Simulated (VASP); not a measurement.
Here is a VASP 6.6.1 calculation.

The input POSCAR:

```
MgSe
1.0
    0.0000000000      2.9735414851      2.9735414851
    2.9735414851      0.0000000000      2.9735414851
    2.9735414851      2.9735414851      0.0000000000
Mg Se
1 1
Direct
    0.0000000000      0.0000000000      0.0000000000
    0.2500000000      0.2500000000      0.2500000000
```

The input INCAR.step1:

```
PREC = Accurate
ENCUT = 500
EDIFF = 1E-8
ISMEAR = 0
SIGMA = 0.01
LREAL = False
LASPH = True
NELM = 80
ALGO = Normal
LWAVE = True
LCHARG = False
GGA = PE
```

Contents of INCAR.step2:

```
PREC = Accurate
ENCUT = 500
EDIFF = 1E-8
ISMEAR = 0
SIGMA = 0.01
LREAL = False
LASPH = True
NELM = 1
ALGO = Exact
LWAVE = True
LCHARG = False
GGA = PE
NBANDS = 34
LOPTICS = True
ISTART = 1
```

Contents of INCAR.step3:

```
PREC = Accurate
ENCUT = 500
EDIFF = 1E-8
ISMEAR = 0
SIGMA = 0.01
LREAL = False
LASPH = True
ALGO = EVGW0
LWAVE = False
LCHARG = False
GGA = PE
NELMGW = 1
NBANDS = 34
ENCUTGW = 100.0
NOMEGA = 48
PRECFOCK = Fast
ISTART = 1
NBANDSGW = 12
```

KPOINTS

```
regular mesh
0
Gamma
  4 4 4
```

Potentials or basis: VASP PAW PBE potentials, release 64 (Mg_GW, Se_GW).

The run is started by

```console
$ cat potpaw_PBE.64/Mg_GW/POTCAR potpaw_PBE.64/Se_GW/POTCAR > POTCAR
$ cp INCAR.step1 INCAR
$ mpirun -np 1 vasp_std > vasp.out
$ cp INCAR.step2 INCAR
$ mpirun -np 1 vasp_std > vasp.out
$ cp INCAR.step3 INCAR
$ mpirun -np 1 vasp_std > vasp.out
```

Question: What does it give for the quasiparticle gap?

Answer: 3.93 eV.

Question: Estimate the least direct quasiparticle gap.

Answer: 3.93 eV.

Question: Estimate the band gap of the starting levels on the mesh.

Answer: 2.62 eV.

Question: What does it give for the least direct gap of the starting levels on the mesh?

Answer: 2.62 eV.

Caveat: the k points lie up to 0.46 Å⁻¹ apart; bands, screening cutoff and mesh are small and nothing is extrapolated, so the quasiparticle values aren't converged.

The VASP run behind this (2 atoms in its input) took 1.8 min on one MPI rank of Intel Xeon 8259CL. The host was shared, so the time is rough.
